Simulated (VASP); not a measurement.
# K8Si8H23 (a cell with a defect) in VASP: a series of runs

K8Si8H23 (a cell with a defect) is run at these levels: PBE; tasks: single point.

Everything below comes from runs of VASP 6.6.1. Logs are shortened: lines on timing, memory, paths and dates and some standing lists are left out, and cuts for length are marked.

### Step 1. The cell of the first run

The cell holds a defect, 39 atoms: a = 8.886 Å, b = 11.358 Å, c = 10.540 Å, α = 47.70°, β = 70.98°, γ = 61.32°.

### Step 2. Single point, PBE

Contents of INCAR:

```
SYSTEM = K8Si8H23
ALGO = Normal
EDIFF = 1E-6
ENCUT = 400
GGA = PE
GGA_COMPAT = .FALSE.
ISIF = 2
ISMEAR = -1
LASPH = .TRUE.
LCHARG = .FALSE.
LREAL = Auto
LWAVE = .FALSE.
NBANDS = 88
NELECT = 128.0
NELM = 120
PREC = Accurate
SIGMA = 0.05
```

Contents of KPOINTS:

```
k-points
0
G
  1 1 1
  0 0 0
```

Contents of POSCAR:

```
K8Si8H23
1.0
    0.0000000000      5.5243200000      6.9594600000
    8.9760000000      0.0000000000      6.9594600000
    8.9760000000      5.5243200000      0.0000000000
K Si H
8 8 23
Direct
    0.1230650958      0.0547647933      0.1455471497
    0.4945243975      0.1254949719      0.2082951351
    0.9755699836      0.4223401990      0.2836981254
    0.4153842321      0.5300483158      0.2952190639
    0.5456101433      0.5666313237      0.6295028118
    0.0066687782      0.6671191306      0.6819227589
    0.4606315618      0.7929139719      0.8427143704
    0.9137851792      0.9319327357      0.8312802768
    0.4302858019      0.1762411412      0.9129745450
    0.2333705014      0.8750775679      0.5755797405
    0.2327295094      0.5885985822      1.0106995462
    0.0626136252      0.3066678996      0.6174519757
    0.9820660577      0.6839540071      0.3377705919
    0.7864314777      0.3692328986      0.0351900070
    0.7879795955      0.0984541220      0.4319714573
    0.5620927230      0.7847071723      0.1852571770
    0.5909945506      0.2144271344      0.9098598532
    0.2700269873     -0.0357559375      0.3720972923
    0.1934335623      0.1326693250      0.7552985894
    0.9294354176      0.2066872126      0.6755766020
    0.4252048096      0.5084452150      0.0928136977
    0.4474966339      0.8261654031      0.5876714953
    0.3109393991      0.3926784103      0.7570653508
    0.0552650199      0.7357302585      0.1711881907
    0.1980503383      0.0053562478      0.5890510606
    0.3369758903      0.5465409343      0.8819795648
    0.4004809528      0.7803290526      0.3387774537
    0.0806523416      0.6315580886      0.4757057260
    0.7501454849      0.5070928640      0.8524771003
    0.5765364230      0.2235400197      0.3958004438
    0.6800876368      0.5652244994      0.3012639141
    0.4811592754      0.7684060645      0.0847022243
    0.6878739730      0.9566501712      0.6578663173
    0.9691013361      0.3297781747      0.0336465134
    0.9143694046      0.8958285130      0.2395101679
    0.4814414573      0.1121965548      0.8006710923
    0.7397297006      0.4554348668      0.1373013186
    0.7915110361      0.9715711570      0.3919649392
    0.9481013634      0.3852779505      0.7156690192
```

Potentials or basis: VASP PAW PBE potentials, release 64 (K_sv, Si, H).

On the command line:

```console
$ cat potpaw_PBE.64/K_sv/POTCAR potpaw_PBE.64/Si/POTCAR potpaw_PBE.64/H/POTCAR > POTCAR
$ mpirun -np 1 vasp_gam > vasp.out
```

OUTCAR:

```text
SYSTEM = K8Si8H23
   EDIFF = 1E-6
   ENCUT = 400
   GGA = PE
   ISIF = 2
   ISMEAR = -1
   LASPH = .TRUE.
   LREAL = Auto
   NELECT = 128.0
   NELM = 120
   PREC = Accurate

 ion  position               nearest neighbor table
   1  0.123  0.055  0.146-  34 2.24  14 3.08   9 3.17
   2  0.495  0.125  0.208-   9 2.96
   3  0.976  0.422  0.284-  12 3.05  11 3.10  13 3.41
   4  0.415  0.530  0.295-  21 2.28  32 2.28  16 3.09  11 3.39  13 3.40   7 3.54
   5  0.546  0.567  0.630-  10 3.05
   6  0.007  0.667  0.682-  28 2.31  10 3.23  15 3.40
   7  0.461  0.793  0.843-  11 3.04  10 3.35   4 3.54
   8  0.914  0.932  0.831-  11 3.13  10 3.37
   9  0.430  0.176  0.913-  36 1.62  17 1.67  23 1.75   2 2.96  16 3.07   1 3.17
  10  0.233  0.875  0.576-  25 1.45  18 1.63  22 1.73   5 3.05   6 3.23   7 3.35   8 3.37
  11  0.233  0.589  0.011-  26 1.60  21 1.71   7 3.04   3 3.10   8 3.13   4 3.39
  12  0.063  0.307  0.617-  19 1.55  39 1.61  20 1.72  13 3.00   3 3.05
  13  0.982  0.684  0.338-  24 1.44  28 1.55  35 1.70  12 3.00   4 3.40   3 3.41
  14  0.786  0.369  0.035-  29 1.46  34 1.46  37 1.74   1 3.08  15 3.10
  15  0.788  0.098  0.432-  30 1.69  38 1.74  33 1.97  14 3.10   6 3.40
  16  0.562  0.785  0.185-  32 1.60  31 1.74  27 1.77   9 3.07   4 3.09
  17  0.591  0.214  0.910-   9 1.67
  18  0.270  0.964  0.372-  10 1.63
  19  0.193  0.133  0.755-  12 1.55
  20  0.929  0.207  0.676-  12 1.72
  21  0.425  0.508  0.093-  11 1.71   4 2.28
  22  0.447  0.826  0.588-  10 1.73
  23  0.311  0.393  0.757-   9 1.75
  24  0.055  0.736  0.171-  13 1.44
  25  0.198  0.005  0.589-  10 1.45
  26  0.337  0.547  0.882-  11 1.60
  27  0.400  0.780  0.339-  16 1.77
  28  0.081  0.632  0.476-  13 1.55   6 2.31
  29  0.750  0.507  0.852-  14 1.46
  30  0.577  0.224  0.396-  15 1.69
  31  0.680  0.565  0.301-  16 1.74
  32  0.481  0.768  0.085-  16 1.60   4 2.28
  33  0.688  0.957  0.658-  15 1.97
  34  0.969  0.330  0.034-  14 1.46   1 2.24
  35  0.914  0.896  0.240-  13 1.70
  36  0.481  0.112  0.801-   9 1.62
  37  0.740  0.455  0.137-  14 1.74
  38  0.792  0.972  0.392-  15 1.74
  39  0.948  0.385  0.716-  12 1.61

  LATTYP: Found a face centered orthorhombic cell.
 ALAT       =    11.0486400000
 B/A-ratio  =     1.2597858198
 C/A-ratio  =     1.6248153619

  Lattice vectors:

 A1 = (  -8.9760000000,   0.0000000000,  -6.9594600000)
 A2 = (  -8.9760000000,   5.5243200000,   0.0000000000)
 A3 = (   0.0000000000,   5.5243200000,  -6.9594600000)

Analysis of symmetry for initial positions (statically):
=====================================================================
 Subroutine PRICEL returns:
 Original cell was already a primitive cell.

 Routine SETGRP: Setting up the symmetry group for a
 face centered orthorhombic supercell.

 Subroutine GETGRP returns: Found  1 space group operations
 (whereof  1 operations were pure point group operations)
 out of a pool of  8 trial point group operations.

The static configuration has the point symmetry C_1 .

Analysis of symmetry for dynamics (positions and initial velocities):
=====================================================================
 Subroutine PRICEL returns:
 Original cell was already a primitive cell.

 Routine SETGRP: Setting up the symmetry group for a
 face centered orthorhombic supercell.

 Subroutine GETGRP returns: Found  1 space group operations
 (whereof  1 operations were pure point group operations)
 out of a pool of  8 trial point group operations.

The dynamic configuration has the point symmetry C_1 .

 Subroutine INISYM returns: Found  1 space group operations
 (whereof  1 operations are pure point group operations),
 and found     1 'primitive' translations

----------------------------------------------------------------------------------------

                                     Primitive cell

  volume of cell :     690.1877

  direct lattice vectors                    reciprocal lattice vectors
     0.000000000  5.524320000  6.959460000    -0.055704100  0.090508877  0.071844655
     8.976000000  0.000000000  6.959460000     0.055704100 -0.090508877  0.071844655
     8.976000000  5.524320000  0.000000000     0.055704100  0.090508877 -0.071844655

  length of vectors
     8.885504766 11.357933769 10.539766955     0.128282727  0.128282727  0.128282727

  position of ions in fractional coordinates (direct lattice)
     0.123065096  0.054764793  0.145547150
     0.494524398  0.125494972  0.208295135
     0.975569984  0.422340199  0.283698125
     0.415384232  0.530048316  0.295219064
     0.545610143  0.566631324  0.629502812
     0.006668778  0.667119131  0.681922759
[... 31 lines left out ...]
     0.791511036  0.971571157  0.391964939
     0.948101363  0.385277950  0.715669019

  ion indices of the primitive-cell ions
   primitive index   ion index
                 1           1
                 2           2
                 3           3
                 4           4
                 5           5
                 6           6
[... 31 lines left out ...]
                38          38
                39          39

----------------------------------------------------------------------------------------

 KPOINTS: k-points

Automatic generation of k-mesh.
 Grid dimensions read from file:
 generate k-points for:    1    1    1

 Generating k-lattice:

  Cartesian coordinates                     Fractional coordinates (reciprocal lattice)
    -0.055704100  0.090508877  0.071844655     1.000000000  0.000000000  0.000000000
     0.055704100 -0.090508877  0.071844655     0.000000000  1.000000000  0.000000000
     0.055704100  0.090508877 -0.071844655     0.000000000  0.000000000  1.000000000

  Length of vectors
     0.128282727  0.128282727  0.128282727

  Shift w.r.t. Gamma in fractional coordinates (k-lattice)
     0.000000000  0.000000000  0.000000000

 Subroutine IBZKPT returns following result:
 ===========================================

 Found      1 irreducible k-points:

 Following reciprocal coordinates:
            Coordinates               Weight
  0.000000  0.000000  0.000000      1.000000
   k-points           NKPTS =      1   k-points in BZ     NKDIM =      1   number of bands    NBANDS=     88
   number of dos      NEDOS =    301   number of ions     NIONS =     39
   total plane-waves  NPLWV = 336000
   dimension x,y,z NGX =    60 NGY =   80 NGZ =   70
   dimension x,y,z NGXF=   120 NGYF=  160 NGZF=  140
   ions per type =               8   8  23
   NGX,Y,Z   is equivalent  to a cutoff of  11.23, 11.71, 11.04 a.u.
   NGXF,Y,Z  is equivalent  to a cutoff of  22.45, 23.42, 22.08 a.u.
 SYSTEM =  K8Si8H23
   PREC   = accura    normal or accurate (medium, high low for compatibility)
   ISTART =      0    job   : 0-new  1-cont  2-samecut
   ICHARG =      2    charge: 1-file 2-atom 10-const
   ISPIN  =      1    spin polarized calculation?
   LNONCOLLINEAR =      F non collinear calculations
   LSORBIT =      F    spin-orbit coupling
   LASPH  =      T    aspherical Exc in radial PAW
   ENCUT  =  400.0 eV  29.40 Ry    5.42 a.u.  14.49 18.52 17.19*2*pi/ulx,y,z
   NELM   =    120;   NELMIN=  2; NELMDL= -5     # of ELM steps
   EDIFF  = 0.1E-05   stopping-criterion for ELM
   LREAL  =      T    real-space projection
   EDIFFG = 0.1E-04   stopping-criterion for IOM
   NSW    =      0    number of steps for IOM
   IBRION =     -1    ionic relax: 0-MD 1-quasi-New 2-CG
   NFREE  =      0    steps in history (QN), initial steepest desc. (CG)
   ISIF   =      2    stress and relaxation
   ISYM   =      2    0-nonsym 1-usesym 2-fastsym
   POTIM  = 0.5000    time-step for ionic-motion
   TEBEG  =    0.0;   TEEND  =   0.0 temperature during run
   PSTRESS=    0.0 pullay stress
   NELECT =     128.0000    total number of electrons
   NUPDOWN=      -1.0000    fix difference up-down
   EMIN   =  10.00;   EMAX   =-10.00  energy-range for DOS
   EFERMI =   0.00;   METHOD = LEGACY
   ISMEAR =    -1;   SIGMA  =   0.05  broadening in eV -4-tet -1-fermi 0-gaus
   EFERMI_NEDOS =   21; number of points for ismear=-14 and -15
   IALGO  =     38    algorithm
   IMIX   =      4    mixing-type and parameters
     AMIX     =   0.40;   BMIX     =  1.00
     AMIX_MAG =   1.60;   BMIX_MAG =  1.00
  volume/ion in A,a.u.               =      17.70       119.43
  Fermi-wavevector in a.u.,A,eV,Ry     =   0.933589  1.764227 11.858682  0.871589
  Thomas-Fermi vector in A             =   2.060306
   LORBIT       =      0    0 simple, 1 ext, 2 COOP (PROOUT), +10 PAW based schemes
   GGA     = PE    functional components
   LHFCALC =     F    Hartree Fock is set to
   AEXX    =    0.0000 exact exchange contribution
   IVDW    =     0    specifies the selected vdW correction
   LEPSILON=     F    determine dielectric tensor
   LRPA    =     F    only Hartree local field effects (RPA)
 non-spin polarized calculation
  energy-cutoff  :      400.00
  volume of cell :      690.19
 maximum number of plane-waves:      6291
 NGX is ok and might be reduce to    60
   NGX = 29   NGY = 37   NGZ = 35

 number of electron     128.0000000 magnetization

 Free energy of the ion-electron system (eV)
  ---------------------------------------------------
  ext. energy  EPLUGINS =         0.00000000
  ---------------------------------------------------
  free energy    TOTEN  =      -124.96350731 eV

  energy without entropy =     -124.96348891  energy(sigma->0) =     -124.96349811

 E-fermi :   1.8930     XC(G=0):  -7.3947

 val. band max:        1.3000966263   @ k =   0.0000   0.0000   0.0000
 cond. band min:       2.4892478990   @ k =   0.0000   0.0000   0.0000
 fundamental gap:      1.1891512727
 Fermi energy:         1.8930247915

 k-point     1 :       0.0000    0.0000    0.0000
  band No.  band energies     occupation
      1     -30.1338      2.00000
      2     -30.0191      2.00000
      3     -29.8957      2.00000
      4     -29.8421      2.00000
      5     -29.7478      2.00000
      6     -29.7445      2.00000
[... 68 lines left out ...]
     75       3.9148      0.00000
     76       4.1479      0.00000
 [bands above 76 left out]

------------------------ aborting loop because EDIFF is reached ----------------------------------------

  FORCE on cell =-STRESS in cart. coord.  units (eV):
  Direction    XX          YY          ZZ          XY          YZ          ZX
  --------------------------------------------------------------------------------------
  -------------------------------------------------------------------------------------
  Total        1.5260950      3.7475541      3.3918103      0.8408748     -3.4991185     -1.0111038
  in kB        3.5426229      8.6994397      7.8736285      1.9519770     -8.1227300     -2.3471406
  external PRESSURE =       6.7052304 kB  Pullay stress =       0.0000000 kB

 VOLUME and BASIS-vectors are now :
 -----------------------------------------------------------------------------
  energy-cutoff  :      400.00
  volume of cell :      690.19
      direct lattice vectors                 reciprocal lattice vectors
     0.000000000  5.524320000  6.959460000    -0.055704100  0.090508877  0.071844655
     8.976000000  0.000000000  6.959460000     0.055704100 -0.090508877  0.071844655
     8.976000000  5.524320000  0.000000000     0.055704100  0.090508877 -0.071844655

 POSITION                                       TOTAL-FORCE (eV/Angst)
 -----------------------------------------------------------------------------------
      1.79800      1.48390      1.23760        -0.573891      0.196547     -0.723708
      2.99610      3.88260      4.31500         0.656454      0.677580      0.239213
      6.33740      6.95660      9.72870        -0.359540     -0.032442     -0.434086
      7.40760      3.92560      6.57970         0.202062      0.519180     -1.176947
     10.73650      6.49170      7.74060        -0.651228      0.713277     -0.165472
     12.10900      3.80400      4.68920         0.198223      0.175232     -0.499001
[... 31 lines left out ...]
     12.23910      6.53790     12.27010         1.599413      0.218249      0.783296
      9.88210      9.19120      9.27960        -0.848969      0.405926      0.075786
 -----------------------------------------------------------------------------------
    total drift:                                0.000685      0.001227      0.001954

  FREE ENERGIE OF THE ION-ELECTRON SYSTEM (eV)
  ---------------------------------------------------
  free  energy   TOTEN  =      -124.9635073116 eV

  energy  without entropy=     -124.9634889087  energy(sigma->0) =     -124.96349811
```

It took 2.1 min on 1 thread of AMD EPYC 7R43 (Zen 3), shared host; peak memory 0.62 GiB.

What came out:

- Free energy: -124.9635 eV
- Largest force: 3.670 eV/Å

Forces in eV/Å, atoms in the order of the input:
```
K   -0.574  0.197 -0.724
K    0.656  0.678  0.239
K   -0.360 -0.032 -0.434
K    0.202  0.519 -1.177
K   -0.651  0.713 -0.165
K    0.198  0.175 -0.499
K    0.040 -0.175  0.943
K    0.357 -0.289 -0.180
Si  -0.551 -1.149  0.878
Si  -1.561  0.505  0.608
Si  -1.292  1.065  0.917
Si   0.452 -0.040 -1.065
Si   3.058 -1.408 -1.461
Si   2.040  0.946 -2.051
Si   0.059 -1.004 -2.742
Si  -0.089  0.724 -0.033
H   -0.714 -0.740 -0.945
H    0.918  0.236  0.037
H    0.292  0.267 -0.139
H    0.381 -0.021  1.521
H   -0.277 -1.246 -0.755
H    0.095 -0.971 -0.943
H   -0.652  1.089 -0.330
H   -1.402  0.602  1.076
H    1.138 -0.600  0.686
H    0.477  0.299 -0.227
H   -1.803  0.008  0.870
H   -1.018 -0.055  0.582
H    0.124 -1.119  0.919
H   -0.908  1.012  0.482
H    1.163 -1.136  0.073
H    1.015  0.103  0.427
H   -0.589  0.045  1.427
H   -0.043  0.216  1.291
H   -0.474  0.530 -0.633
H    1.035  0.291  0.586
H   -1.497 -0.858  0.085
H    1.599  0.218  0.783
H   -0.849  0.406  0.076
```

Levels at points of the mesh, in eV from the Fermi level:
| k point | band 60 | band 61 | band 62 | band 63 | band 64 | band 65 | band 66 | band 67 | band 68 | band 69 |
| --- | --- | --- | --- | --- | --- | --- | --- | --- | --- | --- |
| (0.00, 0.00, 0.00) | -2.45 | -2.14 | -1.86 | -1.15 | -0.59 | 0.60 | 0.75 | 0.80 | 0.90 | 1.32 |

Caveat: the k points lie up to 0.81 Å⁻¹ apart; the cell carries a net charge on a neutralising background, which shifts energy and pressure; the cell is charged against a uniform background, so pressure and absolute levels hang on convention.

[end of part 1 of 3]
